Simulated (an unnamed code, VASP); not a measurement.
One calculation of Zn, two programs

```xyz
8
Lattice="4.7822 0.0000 0.0000 0.0000 4.7822 0.0000 0.0000 0.0000 4.7822" Properties=species:S:1:pos:R:3 pbc="T T T"
Zn    0.0000    4.7822    0.0000
Zn    2.3911    2.3911    2.3911
Zn    1.1955    0.0000    2.3911
Zn    3.5866    0.0000    2.3911
Zn    2.3911    1.1955    4.7822
Zn    2.3911    3.5866    0.0000
Zn    4.7822    2.3911    1.1955
Zn    4.7822    2.3911    3.5866
```

Alike in both runs: functional LDA; k mesh 5 × 5 × 5; occupations fermi-dirac, width 0.1 eV; no spin polarisation.

The unnamed code relaxed the structure, and its values are those at the end. VASP's run is a single point on that final structure, the one shown.

|  | VASP | unnamed code |
| --- | --- | --- |
| version | VASP 6.6.1 | unnamed code |
| potentials or method | VASP PAW LDA potentials, release 64 (Zn), cutoff 520 eV | plane waves (420 eV) with PAW, scalar-relativistic |
| valence electrons in the cell | 96 | 96 |

```csv
,VASP,unnamed code,unnamed code less VASP
pressure (GPa),0.8,0.0,-0.80
```

LDA's correlation is that of Perdew and Zunger in VASP and of Perdew and Wang (1992) in the unnamed code.
